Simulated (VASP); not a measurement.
Runs of VASP 6.6.1 on MgTi. It takes space group P-6m2 (No. 187, hexagonal). Conventional cell: a = 2.894 Å, b = 2.894 Å, c = 5.259 Å, α = 90.00°, β = 90.00°, γ = 120.00°. Mg (site symmetry -6m2) has 6 Mg at 2.89 Å and 6 Ti at 3.12 Å within 3.8 Å. Ti (site symmetry -6m2) has 6 Ti at 2.89 Å and 6 Mg at 3.12 Å within 3.8 Å. 

```tsv
level	spin	U	fixed moment (μB)	pressure (GPa)	moment (μB)
LDA+U	collinear, zero start	Ti d U = 1.0 eV	0.0	-4.7	0.00
LDA	collinear, zero start	-	0.0	-5.3	0.00
LDA	collinear	-	1.2	-3.6	1.20
LDA	collinear	-	0.15	-5.3	0.15
LDA	collinear	-	0.8	(a)	0.80
```

Alike in all rows: task single point; potentials or basis VASP PAW LDA potentials, release 64 (Mg, Ti_sv); cell as given; k mesh 13 × 13 × 6; cutoff (eV) 520; smearing fermi-dirac 0.03 eV.

Question: Fill in the values left out.

Answer: (a) -4.4.

Caveats: the cell stands under tension (at least some runs); the total moment is fixed, so each spin has its own Fermi level and the state may be an excited one (at least some runs); the total moment is fixed, so each spin has its own Fermi level (at least some runs); the U is typed as a test and isn't derived for this compound (at least some runs); the stress differs along the axes, from -7 to -2 GPa (at least some runs).

Wall times with 2 atoms in the input: LDA+U single point, 79 s; LDA single point (4 runs), 89 s to 1.8 min each. They ran on one MPI rank of Intel Xeon 8259CL. Launch command: `mpirun -np 1 vasp_std > vasp.out`. The times give a sense of scale, and aren't a controlled comparison. The hosts were shared with other jobs.
